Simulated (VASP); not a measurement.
# Be4CuSi in VASP: a series of runs

The runs below take Be4CuSi through single point, with PBE.

Everything below comes from runs of VASP 6.6.1. Logs are shortened: lines on timing, memory, paths and dates and some standing lists are left out, and cuts for length are marked.

**1. The cell of the first run**

Symmetry: F-43m, No. 216, cubic system. Conventional cell: a = 6.119 Å, b = 6.119 Å, c = 6.119 Å, α = 90.00°, β = 90.00°, γ = 90.00°. Cu (site symmetry -43m) has 12 Be at 2.54 Å and 4 Si at 2.65 Å within 3.3 Å. Within 3.3 Å of Si (site symmetry -43m) lie 12 Be at 2.54 Å and 4 Cu at 2.65 Å. Within 2.9 Å of Be (site symmetry 3m) lie 6 Be at 2.16 Å and 3 Si at 2.54 Å and 3 Cu at 2.54 Å.

**2. Single point, PBE**

INCAR reads:

```
PREC = Accurate
ENCUT = 520
EDIFF = 1E-6
ISMEAR = -1
SIGMA = 0.05
LREAL = False
LASPH = True
NELM = 80
ALGO = Normal
ISIF = 2
LWAVE = False
LCHARG = False
GGA = PE
NBANDS = 20
```

KPOINTS reads:

```
Automatic mesh
0
Gamma
  6 6 6
```

POSCAR reads:

```
Be4CuSi
1.0
    0.0000000000      3.0592720000      3.0592720000
    3.0592720000      0.0000000000      3.0592720000
    3.0592720000      3.0592720000      0.0000000000
Cu Si Be
1 1 4
Direct
    0.2500000000      0.2500000000      0.2500000000
    0.0000000000      0.0000000000      0.0000000000
    0.1249439900      0.6250186700      0.6250186700
    0.6250186700      0.6250186700      0.6250186700
    0.6250186700      0.6250186700      0.1249439900
    0.6250186700      0.1249439900      0.6250186700
```

Potentials or basis: VASP PAW PBE potentials, release 64 (Cu, Si, Be).

Run with:

```
$ cat potpaw_PBE.64/Cu/POTCAR potpaw_PBE.64/Si/POTCAR potpaw_PBE.64/Be/POTCAR > POTCAR
$ mpirun -np 1 vasp_std > vasp.out
```

OUTCAR:

```text
PREC = Accurate
   ENCUT = 520
   EDIFF = 1E-6
   ISMEAR = -1
   LREAL = False
   LASPH = True
   NELM = 80
   ISIF = 2
   GGA = PE

 ion  position               nearest neighbor table
   1  0.250  0.250  0.250-   3 2.54   6 2.54   3 2.54   5 2.54   5 2.54   6 2.54   4 2.54   4 2.54
                             4 2.54   3 2.54   5 2.54   6 2.54   2 2.65   2 2.65   2 2.65   2 2.65
   2  0.000  0.000  0.000-   3 2.54   5 2.54   6 2.54   4 2.54   4 2.54   4 2.54   3 2.54   6 2.54
                             6 2.54   3 2.54   5 2.54   5 2.54   1 2.65   1 2.65   1 2.65   1 2.65
   3  0.125  0.625  0.625-   4 2.16   5 2.16   6 2.16   4 2.16   5 2.16   6 2.16   2 2.54   2 2.54
                             2 2.54   1 2.54   1 2.54   1 2.54
   4  0.625  0.625  0.625-   3 2.16   5 2.16   6 2.16   5 2.16   6 2.16   3 2.16   2 2.54   2 2.54
                             2 2.54   1 2.54   1 2.54   1 2.54
   5  0.625  0.625  0.125-   3 2.16   4 2.16   6 2.16   4 2.16   6 2.16   3 2.16   2 2.54   2 2.54
                             2 2.54   1 2.54   1 2.54   1 2.54
   6  0.625  0.125  0.625-   3 2.16   4 2.16   5 2.16   5 2.16   4 2.16   3 2.16   2 2.54   2 2.54
                             2 2.54   1 2.54   1 2.54   1 2.54

  LATTYP: Found a face centered cubic cell.
 ALAT       =     6.1185440000

  Lattice vectors:

 A1 = (   0.0000000000,   3.0592720000,   3.0592720000)
 A2 = (   3.0592720000,   0.0000000000,   3.0592720000)
 A3 = (   3.0592720000,   3.0592720000,   0.0000000000)

Analysis of symmetry for initial positions (statically):
=====================================================================
 Subroutine PRICEL returns:
 Original cell was already a primitive cell.

 Routine SETGRP: Setting up the symmetry group for a
 face centered cubic supercell.

 Subroutine GETGRP returns: Found 24 space group operations
 (whereof 24 operations were pure point group operations)
 out of a pool of 48 trial point group operations.

The static configuration has the point symmetry T_d .

Analysis of symmetry for dynamics (positions and initial velocities):
=====================================================================
 Subroutine PRICEL returns:
 Original cell was already a primitive cell.

 Routine SETGRP: Setting up the symmetry group for a
 face centered cubic supercell.

 Subroutine GETGRP returns: Found 24 space group operations
 (whereof 24 operations were pure point group operations)
 out of a pool of 48 trial point group operations.

The dynamic configuration has the point symmetry T_d .

 Subroutine INISYM returns: Found 24 space group operations
 (whereof 24 operations are pure point group operations),
 and found     1 'primitive' translations

----------------------------------------------------------------------------------------

                                     Primitive cell

  volume of cell :      57.2643

  direct lattice vectors                    reciprocal lattice vectors
     0.000000000  3.059272000  3.059272000    -0.163437576  0.163437576  0.163437576
     3.059272000  0.000000000  3.059272000     0.163437576 -0.163437576  0.163437576
     3.059272000  3.059272000  0.000000000     0.163437576  0.163437576 -0.163437576

  length of vectors
     4.326463953  4.326463953  4.326463953     0.283082185  0.283082185  0.283082185

  position of ions in fractional coordinates (direct lattice)
     0.250000000  0.250000000  0.250000000
     0.000000000  0.000000000  0.000000000
     0.124943990  0.625018670  0.625018670
     0.625018670  0.625018670  0.625018670
     0.625018670  0.625018670  0.124943990
     0.625018670  0.124943990  0.625018670

  ion indices of the primitive-cell ions
   primitive index   ion index
                 1           1
                 2           2
                 3           3
                 4           4
                 5           5
                 6           6

----------------------------------------------------------------------------------------

 KPOINTS: Automatic mesh

Automatic generation of k-mesh.
 Grid dimensions read from file:
 generate k-points for:    6    6    6

 Generating k-lattice:

  Cartesian coordinates                     Fractional coordinates (reciprocal lattice)
    -0.027239596  0.027239596  0.027239596     0.166666667  0.000000000  0.000000000
     0.027239596 -0.027239596  0.027239596     0.000000000  0.166666667  0.000000000
     0.027239596  0.027239596 -0.027239596     0.000000000  0.000000000  0.166666667

  Length of vectors
     0.047180364  0.047180364  0.047180364

  Shift w.r.t. Gamma in fractional coordinates (k-lattice)
     0.000000000  0.000000000  0.000000000

 Subroutine IBZKPT returns following result:
 ===========================================

 Found     16 irreducible k-points:

 Following reciprocal coordinates:
            Coordinates               Weight
  0.000000  0.000000  0.000000      1.000000
  0.166667  0.000000  0.000000      8.000000
  0.333333  0.000000  0.000000      8.000000
  0.500000  0.000000  0.000000      4.000000
  0.166667  0.166667  0.000000      6.000000
  0.333333  0.166667  0.000000     24.000000
[... 8 lines left out ...]
 -0.333333  0.333333  0.166667     24.000000
 -0.333333  0.500000  0.166667     12.000000
   k-points           NKPTS =     16   k-points in BZ     NKDIM =     16   number of bands    NBANDS=     20
   number of dos      NEDOS =    301   number of ions     NIONS =      6
   total plane-waves  NPLWV =  32768
   dimension x,y,z NGX =    32 NGY =   32 NGZ =   32
   dimension x,y,z NGXF=    64 NGYF=   64 NGZF=   64
   ions per type =               1   1   4
   NGX,Y,Z   is equivalent  to a cutoff of  12.30, 12.30, 12.30 a.u.
   NGXF,Y,Z  is equivalent  to a cutoff of  24.59, 24.59, 24.59 a.u.
 SYSTEM =  unknown system
   PREC   = accura    normal or accurate (medium, high low for compatibility)
   ISTART =      0    job   : 0-new  1-cont  2-samecut
   ICHARG =      2    charge: 1-file 2-atom 10-const
   ISPIN  =      1    spin polarized calculation?
   LNONCOLLINEAR =      F non collinear calculations
   LSORBIT =      F    spin-orbit coupling
   LASPH  =      T    aspherical Exc in radial PAW
   ENCUT  =  520.0 eV  38.22 Ry    6.18 a.u.   8.04  8.04  8.04*2*pi/ulx,y,z
   NELM   =     80;   NELMIN=  2; NELMDL= -5     # of ELM steps
   EDIFF  = 0.1E-05   stopping-criterion for ELM
   LREAL  =      F    real-space projection
   EDIFFG = 0.1E-04   stopping-criterion for IOM
   NSW    =      0    number of steps for IOM
   IBRION =     -1    ionic relax: 0-MD 1-quasi-New 2-CG
   NFREE  =      0    steps in history (QN), initial steepest desc. (CG)
   ISIF   =      2    stress and relaxation
   ISYM   =      2    0-nonsym 1-usesym 2-fastsym
   POTIM  = 0.5000    time-step for ionic-motion
   TEBEG  =    0.0;   TEEND  =   0.0 temperature during run
   PSTRESS=    0.0 pullay stress
   NELECT =      23.0000    total number of electrons
   NUPDOWN=      -1.0000    fix difference up-down
   EMIN   =  10.00;   EMAX   =-10.00  energy-range for DOS
   EFERMI =   0.00;   METHOD = LEGACY
   ISMEAR =    -1;   SIGMA  =   0.05  broadening in eV -4-tet -1-fermi 0-gaus
   EFERMI_NEDOS =   21; number of points for ismear=-14 and -15
   IALGO  =     38    algorithm
   IMIX   =      4    mixing-type and parameters
     AMIX     =   0.40;   BMIX     =  1.00
     AMIX_MAG =   1.60;   BMIX_MAG =  1.00
  volume/ion in A,a.u.               =       9.54        64.41
  Fermi-wavevector in a.u.,A,eV,Ry     =   1.207877  2.282556 19.850447  1.458967
  Thomas-Fermi vector in A             =   2.343502
   LORBIT       =      0    0 simple, 1 ext, 2 COOP (PROOUT), +10 PAW based schemes
   GGA     = PE    functional components
   LHFCALC =     F    Hartree Fock is set to
   AEXX    =    0.0000 exact exchange contribution
   IVDW    =     0    specifies the selected vdW correction
   LEPSILON=     F    determine dielectric tensor
   LRPA    =     F    only Hartree local field effects (RPA)
 non-spin polarized calculation
  energy-cutoff  :      520.00
  volume of cell :       57.26
 maximum number of plane-waves:      1572
   NGX = 17   NGY = 17   NGZ = 17

 number of electron      23.0000001 magnetization

 Free energy of the ion-electron system (eV)
  ---------------------------------------------------
  ext. energy  EPLUGINS =         0.00000000
  ---------------------------------------------------
  free energy    TOTEN  =       -23.55355628 eV

  energy without entropy =      -23.54422891  energy(sigma->0) =      -23.54889260

 E-fermi :   8.6383     XC(G=0): -11.2426

 val. band max:        8.5049750168   @ k =   0.5000   0.1667   0.0000
 cond. band min:       8.6874795796   @ k =   0.5000   0.3333   0.1667
 fundamental gap:      0.1825045629
 Fermi energy:         8.6382664576

 k-point     1 :       0.0000    0.0000    0.0000
  band No.  band energies     occupation
      1      -4.1136      2.00000
      2       3.1533      2.00000
      3       3.1533      2.00000
      4       3.1533      2.00000
      5       3.9636      2.00000
      6       3.9636      2.00000
[... 12 lines left out ...]
     19      12.6847      0.00000
     20      13.1556      0.00000

 k-point     2 :       0.1667    0.0000    0.0000
  band No.  band energies     occupation
      1      -3.8443      2.00000
      2       2.2944      2.00000
      3       3.1763      2.00000
      4       3.1763      2.00000
      5       3.9718      2.00000
      6       3.9718      2.00000
[... 12 lines left out ...]
     19      13.7329      0.00000
     20      14.9753      0.00000
[... 281 lines left out ...]
      3       1.2286      2.00000
      4       1.9480      2.00000
      5       3.7057      2.00000
      6       4.2216      2.00000
[... 12 lines left out ...]
     19      16.3578      0.00000
     20      17.2078      0.00000

 k-point    16 :      -0.3333    0.5000    0.1667
  band No.  band energies     occupation
      1      -1.3978      2.00000
      2       0.1385      2.00000
      3       1.1271      2.00000
      4       1.3098      2.00000
      5       3.6657      2.00000
      6       4.1744      2.00000
[... 12 lines left out ...]
     19      15.7821      0.00000
     20      16.0482      0.00000

------------------------ aborting loop because EDIFF is reached ----------------------------------------

  FORCE on cell =-STRESS in cart. coord.  units (eV):
  Direction    XX          YY          ZZ          XY          YZ          ZX
  --------------------------------------------------------------------------------------
  -------------------------------------------------------------------------------------
  Total       -0.4669866     -0.4669866     -0.4669866      0.0000000     -0.0000000      0.0000000
  in kB      -13.0656419    -13.0656419    -13.0656419      0.0000000     -0.0000000      0.0000000
  external PRESSURE =     -13.0656419 kB  Pullay stress =       0.0000000 kB

 VOLUME and BASIS-vectors are now :
 -----------------------------------------------------------------------------
  energy-cutoff  :      520.00
  volume of cell :       57.26
      direct lattice vectors                 reciprocal lattice vectors
     0.000000000  3.059272000  3.059272000    -0.163437576  0.163437576  0.163437576
     3.059272000  0.000000000  3.059272000     0.163437576 -0.163437576  0.163437576
     3.059272000  3.059272000  0.000000000     0.163437576  0.163437576 -0.163437576

 POSITION                                       TOTAL-FORCE (eV/Angst)
 -----------------------------------------------------------------------------------
      1.52964      1.52964      1.52964        -0.000000      0.000000      0.000000
      0.00000      0.00000      0.00000         0.000000      0.000000      0.000000
      3.82420      2.29434      2.29434        -0.031424      0.031424      0.031424
      3.82420      3.82420      3.82420        -0.031424     -0.031424     -0.031424
      2.29434      2.29434      3.82420         0.031424      0.031424     -0.031424
      2.29434      3.82420      2.29434         0.031424     -0.031424      0.031424
 -----------------------------------------------------------------------------------
    total drift:                                0.000000      0.000000      0.000002

  FREE ENERGIE OF THE ION-ELECTRON SYSTEM (eV)
  ---------------------------------------------------
  free  energy   TOTEN  =       -23.5535562826 eV

  energy  without entropy=      -23.5442289089  energy(sigma->0) =      -23.54889260
```

It took 48 s on 1 thread of Intel Xeon 8259CL, shared host; peak memory 0.18 GiB.

What came out:

```yaml
Free_energy: -23.5536 eV
Pressure: -1.3 GPa
Largest_force: 0.054 eV/Å
Band_gap_on_the_k_mesh: zero (an odd number of electrons rules out a gap without spin polarisation)
```

Forces in eV/Å, atoms in the order of the input:
```
Cu   0.000  0.000  0.000
Si   0.000  0.000  0.000
Be  -0.031  0.031  0.031
Be  -0.031 -0.031 -0.031
Be   0.031  0.031 -0.031
Be   0.031 -0.031  0.031
```

**3. Single point, PBE**

INCAR reads:

```
SYSTEM = Be4CuSi
PREC = Accurate
ENCUT = 520
EDIFF = 1E-6
ISMEAR = -1
SIGMA = 0.05
LREAL = .FALSE.
LASPH = .TRUE.
NELM = 80
ALGO = Normal
ISIF = 2
LWAVE = .FALSE.
LCHARG = .FALSE.
GGA = PE
NBANDS = 20
```

KPOINTS reads:

```
regular mesh
0
G
  6 6 6
  0 0 0
```

POSCAR is that of step 2.

Potentials or basis: VASP PAW PBE potentials, release 64 (Cu, Si, Be).

Run with:

```
$ cat potpaw_PBE.64/Cu/POTCAR potpaw_PBE.64/Si/POTCAR potpaw_PBE.64/Be/POTCAR > POTCAR
$ mpirun -np 1 vasp_std > vasp.out
```

It took 46 s on 1 thread of Intel Xeon 8259CL, shared host; peak memory 0.18 GiB.

The run converged. Its results:

| Quantity | Value |
| --- | --- |
| Free energy | -23.5536 eV |
| Pressure | -1.3 GPa |
| Largest force | 0.054 eV/Å |
| Band gap on the k mesh | zero (an odd number of electrons rules out a gap without spin polarisation) |

Forces in eV/Å, atoms in the order of the input:
```
Cu   0.000  0.000  0.000
Si   0.000  0.000  0.000
Be  -0.031  0.031  0.031
Be  -0.031 -0.031 -0.031
Be   0.031  0.031 -0.031
Be   0.031 -0.031  0.031
```

Levels at points of the mesh, in eV from the Fermi level:
| k point | band 7 | band 8 | band 9 | band 10 | band 11 | band 12 | band 13 | band 14 | band 15 | band 16 |
| --- | --- | --- | --- | --- | --- | --- | --- | --- | --- | --- |
| (0.00, 0.00, 0.00) | -4.50 | -2.46 | -2.46 | -2.46 | -1.14 | -0.34 | -0.34 | -0.34 | 1.29 | 1.29 |
| (0.50, 0.00, 0.00) | -4.38 | -4.18 | -3.51 | -3.51 | -1.06 | -1.06 | -0.89 | 3.21 | 3.57 | 3.57 |
| (0.50, 0.50, 0.00) | -4.35 | -4.30 | -4.30 | -3.49 | -2.93 | 3.40 | 3.71 | 4.31 | 4.31 | 5.06 |

**4. Single point, PBE**

INCAR reads:

```
SYSTEM = Be4CuSi
ALGO     = Fast           ! electronic algorithm
EDIFF    = 1E-7           ! SCF threshold, eV
ENCUT    = 520            ! plane-wave cutoff, eV
GGA      = PE             ! functional
ISIF     = 2              ! what is computed and relaxed
ISMEAR   = 1              ! smearing method
LASPH    = .True.         ! aspherical terms in the spheres
LCHARG   = .False.        ! write CHGCAR
LREAL    = .False.        ! projectors in reciprocal space
LWAVE    = .False.        ! write WAVECAR
NBANDS   = 20             ! bands
NELM     = 60             ! most SCF steps
PREC     = Accurate       ! precision mode
SIGMA    = 0.05           ! smearing width, eV
```

KPOINTS reads:

```
k-points
0
Gamma
  7 7 7
  0 0 0
```

POSCAR reads:

```
Be4CuSi
1.0
    0.0000000000      3.0592720000      3.0592720000
    3.0592720000      0.0000000000      3.0592720000
    3.0592720000      3.0592720000      0.0000000000
Cu Si Be
1 1 4
Direct
    0.2657370000      0.2424280000      0.2449120000
    0.0107600000      0.0137860000     -0.0196720000
    0.1249680000      0.6243450000      0.6276650000
    0.6120860000      0.6074020000      0.6468000000
    0.6228960000      0.6242120000      0.1298480000
    0.6116890000      0.1183400000      0.6362720000
```

Potentials or basis: VASP PAW PBE potentials, release 64 (Cu, Si, Be).

Run with:

```
$ cat potpaw_PBE.64/Cu/POTCAR potpaw_PBE.64/Si/POTCAR potpaw_PBE.64/Be/POTCAR > POTCAR
$ mpirun -np 1 vasp_std > vasp.out
```

OUTCAR:

```text
SYSTEM = Be4CuSi
   EDIFF = 1E-7
   ENCUT = 520
   GGA = PE
   ISIF = 2
   ISMEAR = 1
   LASPH = .True.
   LREAL = .False.
   NELM = 60
   PREC = Accurate

 ion  position               nearest neighbor table
   1  0.266  0.242  0.245-   4 2.42   6 2.48   6 2.49   5 2.49   5 2.51   3 2.54   3 2.54   4 2.56
                             3 2.56   5 2.58   2 2.60   2 2.63   2 2.64   2 2.73
   2  0.011  0.014  0.980-   6 2.41   4 2.45   3 2.46   4 2.48   3 2.53   5 2.53   5 2.54   6 2.55
                             5 2.59   1 2.60   3 2.60   6 2.62   1 2.63   1 2.64   4 2.71   1 2.73
   3  0.125  0.624  0.628-   4 2.11   6 2.15   5 2.15   5 2.17   6 2.18   4 2.22   2 2.46   2 2.53
                             1 2.54   1 2.54   1 2.56   2 2.60
[... 767 lines left out ...]
  in kB      -10.7381144     -9.7271524      4.9559665     -2.1512966      4.8634266     -0.7119950
  external PRESSURE =      -5.1697668 kB  Pullay stress =       0.0000000 kB

 VOLUME and BASIS-vectors are now :
 -----------------------------------------------------------------------------
  energy-cutoff  :      520.00
  volume of cell :       57.26
      direct lattice vectors                 reciprocal lattice vectors
     0.000000000  3.059272000  3.059272000    -0.163437576  0.163437576  0.163437576
     3.059272000  0.000000000  3.059272000     0.163437576 -0.163437576  0.163437576
     3.059272000  3.059272000  0.000000000     0.163437576  0.163437576 -0.163437576

 POSITION                                       TOTAL-FORCE (eV/Angst)
 -----------------------------------------------------------------------------------
      1.49091      1.56221      1.55461         0.141872     -0.093657     -0.155358
      3.04127      3.03201      0.07509         0.065611      0.152946     -0.414692
      3.83024      2.30251      2.29235         0.015186     -0.213645     -0.149661
      3.83695      3.85127      3.73075        -0.024814      0.034171      0.501350
      2.30687      2.30285      3.81524        -0.023179      0.155771     -0.034196
      2.30856      3.81785      2.23336        -0.174676     -0.035586      0.252557
 -----------------------------------------------------------------------------------
    total drift:                                0.000293     -0.000319     -0.000390

  FREE ENERGIE OF THE ION-ELECTRON SYSTEM (eV)
  ---------------------------------------------------
  free  energy   TOTEN  =       -23.4398614220 eV

  energy  without entropy=      -23.4400479618  energy(sigma->0) =      -23.43992360
```

It took 8.2 min on 1 thread of Intel Xeon 8259CL, shared host; peak memory 0.33 GiB.

What came out:

| Item | Value |
| --- | --- |
| Free energy | -23.4399 eV |
| Pressure | -0.5 GPa |
| Largest force | 0.503 eV/Å |
| Band gap on the k mesh | zero (an odd number of electrons rules out a gap without spin polarisation) |

Forces on the atoms (eV/Å):
```
Cu   0.142 -0.094 -0.155
Si   0.066  0.153 -0.415
Be   0.015 -0.214 -0.150
Be  -0.025  0.034  0.501
Be  -0.023  0.156 -0.034
Be  -0.175 -0.036  0.253
```

**5. Single point, PBE**

INCAR reads:

```
ALGO = Fast
EDIFF = 1E-7
ENCUT = 520
GGA = PE
ISIF = 2
ISMEAR = 1
LASPH = T
LCHARG = F
LREAL = F
LWAVE = F
NBANDS = 20
NELM = 60
PREC = Accurate
SIGMA = 0.05
```

KPOINTS reads:

```
k-points
0
Gamma
  9 9 9
```

POSCAR is that of step 4.

Run with:

```
$ cat potpaw_PBE.64/Cu/POTCAR potpaw_PBE.64/Si/POTCAR potpaw_PBE.64/Be/POTCAR > POTCAR
$ mpirun -np 1 vasp_std > vasp.out
```

Wall time 19 min (1 thread of Intel Xeon 8259CL, shared host); peak memory 0.51 GiB.

It converged, with:

```
Free energy            : -23.4522 eV
Pressure               : 0.5 GPa
Largest force          : 0.541 eV/Å
Band gap on the k mesh : zero (an odd number of electrons rules out a gap without spin polarisation)
```

Forces on the atoms (eV/Å):
```
Cu   0.154 -0.102 -0.163
Si   0.056  0.148 -0.414
Be   0.051 -0.252 -0.179
Be  -0.002  0.070  0.536
Be  -0.051  0.143 -0.014
Be  -0.209 -0.007  0.234
```

Stress tensor (GPa, compression positive):
```
 0.15 -0.45 -0.18
-0.45  0.29  0.14
-0.18  0.14  1.11
```

Levels at points of the mesh, in eV from the Fermi level:
```
           k point  band 9  band 10  band 11  band 12  band 13  band 14
(0.00, 0.00, 0.00)   -2.32    -2.22    -0.94    -0.46    -0.25     0.04
```

[end of part 1 of 2]

The gap in the log of VASP goes by the Fermi energy; the results here count the filled bands.